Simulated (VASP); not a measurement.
# Zr (Fd-3m) in VASP: notebook

Runs on Zr. Level: r2SCAN. Tasks: single point.

Program: VASP 6.6.1. These are calculated values, not measurements. Logs are shortened: lines on timing, memory, paths and dates and some standing lists are left out, and cuts for length are marked.

### 1 The cell of the first run

Symmetry: Fd-3m, No. 227, cubic system. Conventional cell: a = 6.660 Å, b = 6.660 Å, c = 6.660 Å, α = 90.00°, β = 90.00°, γ = 90.00°. Zr (site symmetry -43m) has 4 Zr at 2.88 Å within 3.8 Å.

This isn't the form of Zr at room conditions, which is hcp.

### 2 Single point, r2SCAN, collinear spin (36.92 Å³/atom)

Input file POSCAR:

```
Zr
1.0
    0.0000000000      3.3298371424      3.3298371424
    3.3298371424      0.0000000000      3.3298371424
    3.3298371424      3.3298371424      0.0000000000
Zr
2
Direct
    0.1250000000      0.1250000000      0.1250000000
    0.8750000000      0.8750000000      0.8750000000
```

Input file INCAR.step1:

```
  ALGO = Normal
  EDIFF = 1E-4
  ENCUT = 520
  GGA = PE
  ISMEAR = -1
  ISPIN = 2
  LASPH = T
  LCHARG = F
  LMAXMIX = 4
  LREAL = F
  LWAVE = T
  MAGMOM = 1.431 1.431
  NBANDS = 23
  NELM = 150
  PREC = Accurate
  SIGMA = 0.05
```

Input file INCAR.step2:

```
  ALGO = Normal
  EDIFF = 1E-6
  ENCUT = 520
  ISIF = 2
  ISMEAR = -1
  ISPIN = 2
  ISTART = 1
  LASPH = T
  LCHARG = F
  LMAXMIX = 4
  LMIXTAU = T
  LORBIT = 11
  LREAL = F
  LWAVE = F
  MAGMOM = 1.431 1.431
  METAGGA = R2SCAN
  NBANDS = 23
  NELM = 150
  PREC = Accurate
  SIGMA = 0.05
```

Input file KPOINTS:

```
k-points
0
Gamma
  9 9 9
```

Potentials or basis: VASP PAW PBE potentials, release 64 (Zr_sv).

Started as:

```
$ cat potpaw_PBE.64/Zr_sv/POTCAR > POTCAR
$ cp INCAR.step1 INCAR
$ mpirun -np 1 vasp_std > vasp.out
$ cp INCAR.step2 INCAR
$ mpirun -np 1 vasp_std > vasp.out
```

OUTCAR:

```text
EDIFF = 1E-6
   ENCUT = 520
   ISIF = 2
   ISMEAR = -1
   ISPIN = 2
   ISTART = 1
   LASPH = T
   LORBIT = 11
   LREAL = F
   METAGGA = R2SCAN
   NELM = 150
   PREC = Accurate

 ion  position               nearest neighbor table
   1  0.125  0.125  0.125-   2 2.88   2 2.88   2 2.88   2 2.88
   2  0.875  0.875  0.875-   1 2.88   1 2.88   1 2.88   1 2.88

  LATTYP: Found a face centered cubic cell.
 ALAT       =     6.6596742848

  Lattice vectors:

 A1 = (   0.0000000000,   3.3298371424,   3.3298371424)
 A2 = (   3.3298371424,   0.0000000000,   3.3298371424)
 A3 = (   3.3298371424,   3.3298371424,   0.0000000000)

Analysis of symmetry for initial positions (statically):
=====================================================================
 Subroutine PRICEL returns:
 Original cell was already a primitive cell.

 Routine SETGRP: Setting up the symmetry group for a
 face centered cubic supercell.

 Subroutine GETGRP returns: Found 48 space group operations
 (whereof 12 operations were pure point group operations)
 out of a pool of 48 trial point group operations.

The static configuration has the point symmetry D_3d.
 The point group associated with its full space group is O_h .

Analysis of symmetry for dynamics (positions and initial velocities):
=====================================================================
 Subroutine PRICEL returns:
 Original cell was already a primitive cell.

 Routine SETGRP: Setting up the symmetry group for a
 face centered cubic supercell.

 Subroutine GETGRP returns: Found 48 space group operations
 (whereof 12 operations were pure point group operations)
 out of a pool of 48 trial point group operations.

The dynamic configuration has the point symmetry D_3d.
 The point group associated with its full space group is O_h .

Analysis of structural, dynamic, and magnetic symmetry:
=====================================================================
 Subroutine PRICEL returns:
 Original cell was already a primitive cell.

 Routine SETGRP: Setting up the symmetry group for a
 face centered cubic supercell.

 Subroutine GETGRP returns: Found 48 space group operations
 (whereof 12 operations were pure point group operations)
 out of a pool of 48 trial point group operations.

The overall configuration has the point symmetry D_3d.
 The point group associated with its full space group is O_h .

 Subroutine INISYM returns: Found 48 space group operations
 (whereof 12 operations are pure point group operations),
 and found     1 'primitive' translations

----------------------------------------------------------------------------------------

                                     Primitive cell

  volume of cell :      73.8412

  direct lattice vectors                    reciprocal lattice vectors
     0.000000000  3.329837142  3.329837142    -0.150157494  0.150157494  0.150157494
     3.329837142  0.000000000  3.329837142     0.150157494 -0.150157494  0.150157494
     3.329837142  3.329837142  0.000000000     0.150157494  0.150157494 -0.150157494

  length of vectors
     4.709100847  4.709100847  4.709100847     0.260080408  0.260080408  0.260080408

  position of ions in fractional coordinates (direct lattice)
     0.125000000  0.125000000  0.125000000
     0.875000000  0.875000000  0.875000000

  ion indices of the primitive-cell ions
   primitive index   ion index
                 1           1
                 2           2

----------------------------------------------------------------------------------------

 KPOINTS: k-points

Automatic generation of k-mesh.
 Grid dimensions read from file:
 generate k-points for:    9    9    9

 Generating k-lattice:

  Cartesian coordinates                     Fractional coordinates (reciprocal lattice)
    -0.016684166  0.016684166  0.016684166     0.111111111  0.000000000  0.000000000
     0.016684166 -0.016684166  0.016684166     0.000000000  0.111111111  0.000000000
     0.016684166  0.016684166 -0.016684166     0.000000000  0.000000000  0.111111111

  Length of vectors
     0.028897823  0.028897823  0.028897823

  Shift w.r.t. Gamma in fractional coordinates (k-lattice)
     0.000000000  0.000000000  0.000000000

 Subroutine IBZKPT returns following result:
 ===========================================

 Found     35 irreducible k-points:

 Following reciprocal coordinates:
            Coordinates               Weight
  0.000000  0.000000  0.000000      1.000000
  0.111111  0.000000  0.000000      8.000000
  0.222222  0.000000  0.000000      8.000000
  0.333333  0.000000  0.000000      8.000000
  0.444444  0.000000  0.000000      8.000000
  0.111111  0.111111  0.000000      6.000000
[... 16 lines left out ...]
 -0.333333  0.333333  0.000000     12.000000
  0.444444  0.444444  0.000000      6.000000
 [... further k-points ...]
   k-points           NKPTS =     35   k-points in BZ     NKDIM =     35   number of bands    NBANDS=     23
   number of dos      NEDOS =    301   number of ions     NIONS =      2
   total plane-waves  NPLWV =  46656
   dimension x,y,z NGX =    36 NGY =   36 NGZ =   36
   dimension x,y,z NGXF=    72 NGYF=   72 NGZF=   72
   ions per type =               2
   NGX,Y,Z   is equivalent  to a cutoff of  12.71, 12.71, 12.71 a.u.
   NGXF,Y,Z  is equivalent  to a cutoff of  25.42, 25.42, 25.42 a.u.
 SYSTEM =  unknown system
   PREC   = accura    normal or accurate (medium, high low for compatibility)
   ISTART =      1    job   : 0-new  1-cont  2-samecut
   ICHARG =      0    charge: 1-file 2-atom 10-const
   ISPIN  =      2    spin polarized calculation?
   LNONCOLLINEAR =      F non collinear calculations
   LSORBIT =      F    spin-orbit coupling
   LASPH  =      T    aspherical Exc in radial PAW
   ENCUT  =  520.0 eV  38.22 Ry    6.18 a.u.   8.76  8.76  8.76*2*pi/ulx,y,z
   NELM   =    150;   NELMIN=  2; NELMDL=  0     # of ELM steps
   EDIFF  = 0.1E-05   stopping-criterion for ELM
   LREAL  =      F    real-space projection
   EDIFFG = 0.1E-04   stopping-criterion for IOM
   NSW    =      0    number of steps for IOM
   IBRION =     -1    ionic relax: 0-MD 1-quasi-New 2-CG
   NFREE  =      0    steps in history (QN), initial steepest desc. (CG)
   ISIF   =      2    stress and relaxation
   ISYM   =      2    0-nonsym 1-usesym 2-fastsym
   POTIM  = 0.5000    time-step for ionic-motion
   TEBEG  =    0.0;   TEEND  =   0.0 temperature during run
   PSTRESS=    0.0 pullay stress
   NELECT =      24.0000    total number of electrons
   NUPDOWN=      -1.0000    fix difference up-down
   EMIN   =  10.00;   EMAX   =-10.00  energy-range for DOS
   EFERMI =   0.00;   METHOD = LEGACY
   ISMEAR =    -1;   SIGMA  =   0.05  broadening in eV -4-tet -1-fermi 0-gaus
   EFERMI_NEDOS =   21; number of points for ismear=-14 and -15
   IALGO  =     38    algorithm
   IMIX   =      4    mixing-type and parameters
     AMIX     =   0.40;   BMIX     =  1.00
     AMIX_MAG =   1.60;   BMIX_MAG =  1.00
  volume/ion in A,a.u.               =      36.92       249.15
  Fermi-wavevector in a.u.,A,eV,Ry     =   1.125587  2.127050 17.237836  1.266945
  Thomas-Fermi vector in A             =   2.262264
   LORBIT       =     11    0 simple, 1 ext, 2 COOP (PROOUT), +10 PAW based schemes
   METAGGA = R2SCAN    functional components
   LHFCALC =     F    Hartree Fock is set to
   AEXX    =    0.0000 exact exchange contribution
   IVDW    =     0    specifies the selected vdW correction
   LEPSILON=     F    determine dielectric tensor
   LRPA    =     F    only Hartree local field effects (RPA)
 spin polarized calculation
  energy-cutoff  :      520.00
  volume of cell :       73.84
 maximum number of plane-waves:      2005
   NGX = 17   NGY = 17   NGZ = 17

 number of electron      24.0000000 magnetization       4.5233310

 Free energy of the ion-electron system (eV)
  ---------------------------------------------------
  ext. energy  EPLUGINS =         0.00000000
  ---------------------------------------------------
  free energy    TOTEN  =       -40.80777312 eV

  energy without entropy =      -40.78417622  energy(sigma->0) =      -40.79597467

 E-fermi :   4.2259     XC(G=0):  -9.4700

 val. band max:        4.2183666365   @ k =   0.4444   0.2222   0.0000
 cond. band min:       4.2426782996   @ k =   0.4444   0.2222   0.1111
 fundamental gap:      0.0243116631
 Fermi energy:         4.2259418776

 spin component 1

 k-point     1 :       0.0000    0.0000    0.0000
  band No.  band energies     occupation
      1     -46.8532      1.00000
      2     -46.4808      1.00000
      3     -24.5696      1.00000
      4     -24.5696      1.00000
      5     -24.5696      1.00000
      6     -23.8116      1.00000
[... 15 lines left out ...]
     22      13.9045      0.00000
     23      13.9045      0.00000
[... 575 lines left out ...]
      1     -46.7014      1.00000
      2     -46.6367      1.00000
      3     -24.7237      1.00000
      4     -24.7237      1.00000
      5     -24.2639      1.00000
      6     -24.1335      1.00000
[... 15 lines left out ...]
     22       9.0341      0.00000
     23      13.2357      0.00000

 [... further k-points ...]

 spin component 2

 k-point     1 :       0.0000    0.0000    0.0000
  band No.  band energies     occupation
      1     -45.7330      1.00000
      2     -45.4466      1.00000
      3     -23.1716      1.00000
      4     -23.1716      1.00000
      5     -23.1716      1.00000
      6     -22.6024      1.00000
[... 15 lines left out ...]
     22      14.6605      0.00000
     23      14.7365      0.00000
[... 575 lines left out ...]
      1     -45.6156      1.00000
      2     -45.5659      1.00000
      3     -23.3045      1.00000
      4     -23.3045      1.00000
      5     -22.9448      1.00000
      6     -22.8475      1.00000
[... 15 lines left out ...]
     22      10.0423      0.00000
     23      13.9535      0.00000

 [... further k-points ...]
[... 5 lines left out ...]
  --------------------------------------------------------------------------------------
  -------------------------------------------------------------------------------------
  Total        0.0349858      0.0349858      0.0349858      0.0000000      0.0000000      0.0000000
  in kB        0.7591076      0.7591076      0.7591076      0.0000000      0.0000000      0.0000000
  external PRESSURE =       0.7591076 kB  Pullay stress =       0.0000000 kB

 VOLUME and BASIS-vectors are now :
 -----------------------------------------------------------------------------
  energy-cutoff  :      520.00
  volume of cell :       73.84
      direct lattice vectors                 reciprocal lattice vectors
     0.000000000  3.329837142  3.329837142    -0.150157494  0.150157494  0.150157494
     3.329837142  0.000000000  3.329837142     0.150157494 -0.150157494  0.150157494
     3.329837142  3.329837142  0.000000000     0.150157494  0.150157494 -0.150157494

 POSITION                                       TOTAL-FORCE (eV/Angst)
 -----------------------------------------------------------------------------------
      0.83246      0.83246      0.83246        -0.000000     -0.000000     -0.000000
      5.82721      5.82721      5.82721         0.000000      0.000000      0.000000
 -----------------------------------------------------------------------------------
    total drift:                               -0.000000      0.000000      0.000000

  FREE ENERGIE OF THE ION-ELECTRON SYSTEM (eV)
  ---------------------------------------------------
  free  energy   TOTEN  =       -40.8077731243 eV

  energy  without entropy=      -40.7841762212  energy(sigma->0) =      -40.79597467

 total charge

# of ion       s       p       d       tot
------------------------------------------
    1        2.208   5.919   1.776   9.903
    2        2.208   5.919   1.776   9.903
--------------------------------------------------
tot          4.417  11.837   3.552  19.807

 magnetization (x)

# of ion       s       p       d       tot
------------------------------------------
    1        0.125   0.039   1.362   1.526
    2        0.125   0.039   1.362   1.526
--------------------------------------------------
tot          0.250   0.078   2.724   3.052
```

Run time: 9.3 min. Hardware: 1 thread of Intel Xeon Platinum 8488C (Sapphire Rapids), shared host; peak memory 0.3 GiB.

What came out:

| Quantity | Value |
| --- | --- |
| Free energy | -40.8078 eV |
| Pressure | 0.1 GPa |
| Net moment | 4.52 μB per cell |
| Site moments | Zr +1.53 μB |
| Valence electrons inside the program's atomic spheres | Zr 9.90 |

Levels at points of the mesh, in eV from the Fermi level:
Spin up:
| k point | band 11 | band 12 | band 13 | band 14 | band 15 | band 16 | band 17 | band 18 |
| --- | --- | --- | --- | --- | --- | --- | --- | --- |
| (0.00, 0.00, 0.00) | -1.15 | -1.14 | -1.14 | -1.14 | 1.27 | 1.27 | 1.27 | 4.39 |
Spin down:
```csv
k point,band 6,band 7,band 8,band 9,band 10,band 11,band 12,band 13,band 14,band 15
"(0.00, 0.00, 0.00)",-26.83,-26.83,-26.83,-3.53,0.76,0.76,1.46,1.46,1.46,3.09
```

Caveat: the PAW data sets were made with another functional, which shifts forces and pressure a little.

### 3 Single point, r2SCAN

This run uses another cell than the first one, of 29.66 Å³/atom.

Input file POSCAR:

```
Zr
1.0
    0.0000000000      3.0953904540      3.0953904540
    3.0953904540      0.0000000000      3.0953904540
    3.0953904540      3.0953904540      0.0000000000
Zr
2
Direct
    0.1250000000      0.1250000000      0.1250000000
    0.8750000000      0.8750000000      0.8750000000
```

Input file INCAR.step1:

```
ALGO = Normal
EDIFF = 1E-5
ENCUT = 550
GGA = PE
GGA_COMPAT = False
ISMEAR = -1
LASPH = True
LCHARG = False
LREAL = False
LWAVE = True
NBANDS = 19
NELM = 120
PREC = Accurate
SIGMA = 0.1
```

Input file INCAR.step2:

```
ALGO = Normal
EDIFF = 1E-6
ENCUT = 550
GGA_COMPAT = False
ISIF = 2
ISMEAR = -1
ISTART = 1
LASPH = True
LCHARG = False
LMIXTAU = True
LREAL = False
LWAVE = False
METAGGA = R2SCAN
NBANDS = 19
NELM = 120
PREC = Accurate
SIGMA = 0.1
```

Input file KPOINTS:

```
k-points
0
Gamma
  5 5 5
```

Potentials or basis: VASP PAW PBE potentials, release 64 (Zr_sv).

Started as:

```
$ cat potpaw_PBE.64/Zr_sv/POTCAR > POTCAR
$ cp INCAR.step1 INCAR
$ mpirun -np 1 vasp_std > vasp.out
$ cp INCAR.step2 INCAR
$ mpirun -np 1 vasp_std > vasp.out
```

It took 91 s on 1 thread of Intel Xeon 8481C, shared host; peak memory 0.21 GiB.

It converged, with:

```yaml
Free_energy: -40.3950 eV
Pressure: -0.2 GPa
Band_gap_on_the_k_mesh: zero (bands 12 and 13 overlap by 0.12 eV)
```

Levels at points of the mesh, in eV from the Fermi level:
```
           k point  band 8  band 9  band 10  band 11  band 12  band 13  band 14  band 15  band 16  band 17
(0.00, 0.00, 0.00)  -27.26   -4.38    -1.04    -1.04     0.02     0.02     0.02     2.28     2.28     2.28
```

Caveat: the PAW data sets were made with another functional, which shifts forces and pressure a little.

The gap in the log of VASP goes by the Fermi energy; the results here count the filled bands.